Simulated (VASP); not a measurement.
Here is a VASP 6.6.1 calculation.

File INCAR:

```
PREC = Accurate
ENCUT = 600
EDIFF = 1E-6
ISMEAR = 0
SIGMA = 0.1
LREAL = F
LASPH = T
NELM = 80
ALGO = Normal
ISIF = 3
LWAVE = F
LCHARG = F
GGA = PS
IBRION = 2
NSW = 80
EDIFFG = -0.01
```

File KPOINTS:

```
Automatic mesh
0
Gamma
  4 4 4
```

POSCAR

```
Zr2N
1.0
    5.4130027300      0.0000000000      0.0000000000
    0.0000000000      5.4130027300      0.0000000000
    0.0000000000      0.0000000000      3.3077891900
Zr N
4 2
Direct
    0.2961254600      0.2961254600      0.0000000000
    0.7038745400      0.7038745400      0.0000000000
    0.7961254600      0.2038745400      0.5000000000
    0.2038745400      0.7961254600      0.5000000000
    0.0000000000      0.0000000000      0.0000000000
    0.5000000000      0.5000000000      0.5000000000
```

Potentials or basis: VASP PAW PBE potentials, release 64 (Zr_sv, N).

The run is started by

```sh
$ cat potpaw_PBE.64/Zr_sv/POTCAR potpaw_PBE.64/N/POTCAR > POTCAR
$ mpirun -np 1 vasp_std > vasp.out
```

Problem. What does it give for the relaxed volume?

Solution. 15.74 Å³/atom.

Problem. Predict the band gap on the k mesh.

Solution. Zero (bands 29 and 30 overlap by 2.60 eV).

Stress tensor (GPa, compression positive):
```
 0.07  0.00  0.00
 0.00  0.07  0.00
 0.00  0.00 -0.01
```

Caveat: the k points lie up to 0.48 Å⁻¹ apart in the final cell, too coarse for converged energies and pressures of a metal; the PAW data sets were made with another functional, which shifts forces and pressure a little.

Timing: the PBEsol cell relaxation behind this (6 atoms in its input) took 2.4 min of wall time on one MPI rank of AMD EPYC 9R45 (Zen 5). The host was shared, so the time is rough.
